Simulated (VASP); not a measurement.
# CoPtO2 (R-3m) in VASP: relaxation of shape and atoms at fixed volume with PBE

Aim: the relaxation of shape and atoms at fixed volume of CoPtO2 with PBE.

Program: VASP 6.6.1. These are calculated values, not measurements. Logs are shortened: lines on timing, memory, paths and dates and some standing lists are left out, and cuts for length are marked.

**1. The cell of the first run**

The structure is trigonal, space group R-3m (No. 166). The conventional cell has a = 2.883 Å, b = 2.883 Å, c = 18.060 Å, α = 90.00°, β = 90.00°, γ = 120.00°. Within 2.6 Å of Co (site symmetry -3m) lie 6 O at 1.93 Å. Pt (site symmetry -3m) has 2 O at 2.03 Å within 2.7 Å. Within 2.6 Å of O (site symmetry 3m) lie 3 Co at 1.93 Å and 1 Pt at 2.03 Å and 3 O at 2.57 Å.

**2. Relaxation of shape and atoms at fixed volume, PBE (10.83 Å³/atom)**

Contents of INCAR:

```
PREC = Accurate
ENCUT = 600
EDIFF = 1E-6
ISMEAR = 0
SIGMA = 0.1
LREAL = False
LASPH = True
NELM = 60
ALGO = Fast
ISIF = 4
LWAVE = False
LCHARG = False
GGA = PE
IBRION = 2
NSW = 50
EDIFFG = -0.01
```

Contents of KPOINTS:

```
regular mesh
0
Gamma
  18 18 18
```

Contents of POSCAR:

```
CoPtO2
1.0
    1.4415285241      0.8322668814      6.0201091333
   -1.4415285241      0.8322668814      6.0201091333
    0.0000000000     -1.6645337629      6.0201091333
Co Pt O
1 1 2
Direct
    0.5000000000      0.5000000000      0.5000000000
    0.0000000000      0.0000000000      0.0000000000
    0.8876528271      0.8876528271      0.8876528271
    0.1123471729      0.1123471729      0.1123471729
```

Potentials or basis: VASP PAW PBE potentials, release 64 (Co, Pt, O).

On the command line:

```bash
> cat potpaw_PBE.64/Co/POTCAR potpaw_PBE.64/Pt/POTCAR potpaw_PBE.64/O/POTCAR > POTCAR
> mpirun -np 1 vasp_std > vasp.out
```

OUTCAR:

```text
PREC = Accurate
   ENCUT = 600
   EDIFF = 1E-6
   ISMEAR = 0
   LREAL = False
   LASPH = True
   NELM = 60
   ISIF = 4
   GGA = PE
   IBRION = 2
   NSW = 50
   EDIFFG = -0.01

 ion  position               nearest neighbor table
   1  0.500  0.500  0.500-   4 1.93   3 1.93   4 1.93   4 1.93   3 1.93   3 1.93
   2  0.000  0.000  0.000-   3 2.03   4 2.03
   3  0.888  0.888  0.888-   1 1.93   1 1.93   1 1.93   2 2.03
   4  0.112  0.112  0.112-   1 1.93   1 1.93   1 1.93   2 2.03

  LATTYP: Found a trigonal (rhomboedric) cell.
 ALAT       =     6.2459896433
 COS(alpha) =     0.8934695021

  Lattice vectors:

 A1 = (   1.4415285241,   0.8322668814,   6.0201091333)
 A2 = (  -1.4415285241,   0.8322668814,   6.0201091333)
 A3 = (   0.0000000000,  -1.6645337629,   6.0201091333)

Analysis of symmetry for initial positions (statically):
=====================================================================
 Subroutine PRICEL returns:
 Original cell was already a primitive cell.

 Routine SETGRP: Setting up the symmetry group for a
 trigonal (rhombohedral) supercell.

 Subroutine GETGRP returns: Found 12 space group operations
 (whereof 12 operations were pure point group operations)
 out of a pool of 12 trial point group operations.

The static configuration has the point symmetry D_3d.

Analysis of symmetry for dynamics (positions and initial velocities):
=====================================================================
 Subroutine PRICEL returns:
 Original cell was already a primitive cell.

 Routine SETGRP: Setting up the symmetry group for a
 trigonal (rhombohedral) supercell.

 Subroutine GETGRP returns: Found 12 space group operations
 (whereof 12 operations were pure point group operations)
 out of a pool of 12 trial point group operations.

The dynamic configuration has the point symmetry D_3d.

 Subroutine INISYM returns: Found 12 space group operations
 (whereof 12 operations are pure point group operations),
 and found     1 'primitive' translations

----------------------------------------------------------------------------------------

                                     Primitive cell

[... 93 lines left out ...]
   NELM   =     60;   NELMIN=  2; NELMDL= -5     # of ELM steps
   EDIFF  = 0.1E-05   stopping-criterion for ELM
   LREAL  =      F    real-space projection
   EDIFFG = -.1E-01   stopping-criterion for IOM
   NSW    =     50    number of steps for IOM
   IBRION =      2    ionic relax: 0-MD 1-quasi-New 2-CG
   NFREE  =      1    steps in history (QN), initial steepest desc. (CG)
   ISIF   =      4    stress and relaxation
   ISYM   =      2    0-nonsym 1-usesym 2-fastsym
   POTIM  = 0.5000    time-step for ionic-motion
   TEBEG  =    0.0;   TEEND  =   0.0 temperature during run
   PSTRESS=    0.0 pullay stress
   NELECT =      31.0000    total number of electrons
   NUPDOWN=      -1.0000    fix difference up-down
   EMIN   =  10.00;   EMAX   =-10.00  energy-range for DOS
   EFERMI =   0.00;   METHOD = LEGACY
   ISMEAR =     0;   SIGMA  =   0.10  broadening in eV -4-tet -1-fermi 0-gaus
   EFERMI_NEDOS =   21; number of points for ismear=-14 and -15
   IALGO  =     68    algorithm
   IMIX   =      4    mixing-type and parameters
     AMIX     =   0.40;   BMIX     =  1.00
     AMIX_MAG =   1.60;   BMIX_MAG =  1.00
  volume/ion in A,a.u.               =      10.83        73.11
  Fermi-wavevector in a.u.,A,eV,Ry     =   1.464137  2.766817 29.166751  2.143696
  Thomas-Fermi vector in A             =   2.580148
   LORBIT       =      0    0 simple, 1 ext, 2 COOP (PROOUT), +10 PAW based schemes
   GGA     = PE    functional components
   LHFCALC =     F    Hartree Fock is set to
   AEXX    =    0.0000 exact exchange contribution
   IVDW    =     0    specifies the selected vdW correction
   LEPSILON=     F    determine dielectric tensor
   LRPA    =     F    only Hartree local field effects (RPA)
 conjugate gradient relaxation of ions
 non-spin polarized calculation
 RMM-DIIS sequential band-by-band and
 Gauss-broadening in eV      SIGMA  =   0.10
  energy-cutoff  :      600.00
  volume of cell :       43.34
 maximum number of plane-waves:      1467
 NGX is ok and might be reduce to    50
   NGX = 25   NGY = 25   NGZ = 25

--------------------------------------- Ionic step        1  -------------------------------------------

 number of electron      31.0000004 magnetization

 Free energy of the ion-electron system (eV)
  ---------------------------------------------------
  ext. energy  EPLUGINS =         0.00000000
  ---------------------------------------------------
  free energy    TOTEN  =       -26.43521884 eV

  energy without entropy =      -26.43094708  energy(sigma->0) =      -26.43308296

------------------------ aborting loop because EDIFF is reached ----------------------------------------

  FORCE on cell =-STRESS in cart. coord.  units (eV):
  Direction    XX          YY          ZZ          XY          YZ          ZX
  --------------------------------------------------------------------------------------
  -------------------------------------------------------------------------------------
  Total       -1.6416601     -1.6416601     -2.1689099     -0.0000000      0.0000000      0.0000000
  in kB      -60.6949226    -60.6949226    -80.1882292     -0.0000000      0.0000000      0.0000000
  external PRESSURE =     -67.1926915 kB  Pullay stress =       0.0000000 kB
[... 101 lines left out ...]
--------------------------------------- Ionic step        4  -------------------------------------------

 number of electron      31.0000002 magnetization

 Free energy of the ion-electron system (eV)
  ---------------------------------------------------
  ext. energy  EPLUGINS =         0.00000000
  ---------------------------------------------------
  free energy    TOTEN  =       -26.43635990 eV

  energy without entropy =      -26.43231838  energy(sigma->0) =      -26.43433914

 E-fermi :   7.8108     XC(G=0): -12.3614

 val. band max:        7.7792156657   @ k =  -0.3333   0.5000   0.2778
 cond. band min:       7.8466486802   @ k =  -0.2778  -0.2778   0.2222
 fundamental gap:      0.0674330145
 Fermi energy:         7.8108337620

 k-point     1 :       0.0000    0.0000    0.0000
  band No.  band energies     occupation
      1     -13.2349      2.00000
      2     -11.4666      2.00000
      3      -1.2501      2.00000
      4       1.3523      2.00000
      5       1.6873      2.00000
      6       1.6873      2.00000
[... 505 lines left out ...]
      6       2.0881      2.00000
[... 11 lines left out ...]
     18       9.1887      0.00000
     19      11.0544      0.00000

 [... further k-points ...]
[... 5 lines left out ...]
  --------------------------------------------------------------------------------------
  -------------------------------------------------------------------------------------
  Total       -1.7225186     -1.7225186     -1.7292610      0.0000000      0.0000000      0.0000000
  in kB      -63.6843946    -63.6843946    -63.9336750      0.0000000      0.0000000      0.0000000
  external PRESSURE =     -63.7674881 kB  Pullay stress =       0.0000000 kB
[... 19 lines left out ...]
  FREE ENERGIE OF THE ION-ELECTRON SYSTEM (eV)
  ---------------------------------------------------
  free  energy   TOTEN  =       -26.4363598968 eV

  energy  without entropy=      -26.4323183789  energy(sigma->0) =      -26.43433914

 reached required accuracy - stopping structural energy minimisation
```

OSZICAR:

```text
N       E                     dE             d eps       ncg     rms          rms(c)
DAV:   1     0.282735559630E+03    0.28274E+03   -0.17097E+04 22104   0.199E+03
DAV:   2     0.160551902037E+00   -0.28258E+03   -0.26596E+03 23680   0.429E+02
DAV:   3    -0.305304906994E+02   -0.30691E+02   -0.29038E+02 26597   0.152E+02
DAV:   4    -0.314885276901E+02   -0.95804E+00   -0.95160E+00 24776   0.267E+01
[... 33 lines left out ...]
RMM:   2    -0.264363703575E+02   -0.14672E-03   -0.16287E-03 22045   0.436E-01    0.990E-02
RMM:   3    -0.264363724232E+02   -0.20657E-05   -0.35592E-04 22623   0.221E-01    0.576E-02
RMM:   4    -0.264363625132E+02    0.99100E-05   -0.64088E-05 23342   0.974E-02    0.332E-02
RMM:   5    -0.264363605413E+02    0.19718E-05   -0.21754E-05 22322   0.480E-02    0.960E-03
RMM:   6    -0.264363598968E+02    0.64459E-06   -0.49160E-06 16504   0.214E-02
   4 F= -.26436360E+02 E0= -.26434339E+02  d E =-.129012E-03
```

CONTCAR:

```text
CoPtO2
   1.00000000000000
     1.4444991866670622    0.8339819942342532    5.9953734688155702
    -1.4444991866670622    0.8339819942342532    5.9953734688155702
     0.0000000000000000   -1.6679639885641175    5.9953734688149334
  Co              Pt              O
     1     1     2
Direct
     0.5000000000000000    0.5000000000000000    0.5000000000000000
     1.0000000000000000    1.0000000000000000    1.0000000000000000
     0.8874467453975622    0.8874467453975622    0.8874467453975623
     0.1125532546024377    0.1125532546024377    0.1125532546024377

  0.00000000E+00  0.00000000E+00  0.00000000E+00
  0.00000000E+00  0.00000000E+00  0.00000000E+00
  0.00000000E+00  0.00000000E+00  0.00000000E+00
  0.00000000E+00  0.00000000E+00  0.00000000E+00
```

Run time: 2.4 h. Hardware: 1 thread of Oxide Virtual Turin-like, shared host; peak memory 0.89 GiB.

What came out:

```yaml
Free_energy: -26.4364 eV
Energy_gained_by_relaxing: 0.3 meV/atom
Ionic_steps: 4
Pressure_after_relaxing: -6.4 GPa
Largest_force_after_relaxing: 0.009 eV/Å
Band_gap_on_the_k_mesh: zero (an odd number of electrons rules out a gap without spin polarisation)
```

Forces on the atoms (eV/Å):
```
Co   0.000  0.000  0.000
Pt   0.000  0.000  0.000
O    0.000  0.000  0.009
O    0.000  0.000 -0.009
```

The path:
```csv
step,energy change (eV),largest force (eV/Å),pressure (GPa),volume (Å³)
1,0.0000,0.0203,-6.72,43.34
2,-0.0010,0.0607,-6.40,43.34
3,-0.0010,0.0577,-6.42,43.34
4,-0.0011,0.0094,-6.38,43.34
```

Final structure:
```xyz
4
Lattice="1.4445 0.8340 5.9954 -1.4445 0.8340 5.9954 0.0000 -1.6680 5.9954" Properties=species:S:1:pos:R:3 pbc="T T T"
Co    0.0000    0.0000    8.9931
Pt    0.0000    0.0000   17.9861
O     0.0000    0.0000   15.9617
O     0.0000    0.0000    2.0244
```

Levels at points of the mesh, in eV from the Fermi level:
| k point | band 14 | band 15 | band 16 | band 17 | band 18 | band 19 |
| --- | --- | --- | --- | --- | --- | --- |
| (0.00, 0.00, 0.00) | -1.47 | -1.47 | -1.33 | 1.80 | 1.80 | 2.64 |
| (0.50, 0.00, 0.00) | -0.94 | 0.04 | 0.93 | 1.26 | 1.28 | 2.64 |
| (0.50, 0.50, 0.00) | -0.98 | 0.04 | 0.12 | 1.68 | 2.07 | 2.65 |
| (0.50, 0.50, 0.50) | -0.77 | -0.65 | -0.65 | 1.40 | 1.40 | 3.91 |

Caveat: spin-orbit coupling is left out, which moves the levels of the heavy elements; an odd number of electrons without spin polarisation forces a metal; a magnetic or distorted state may lie lower; the run has no spin polarisation; semilocal functionals often make such compounds metallic where correlation or magnetic order opens a gap, which also shifts bond lengths. With open d or f shells a metallic result of PBE can be an artefact of self-interaction; +U or a hybrid may open a gap.

The gap in the log of VASP goes by the Fermi energy; the results here count the filled bands.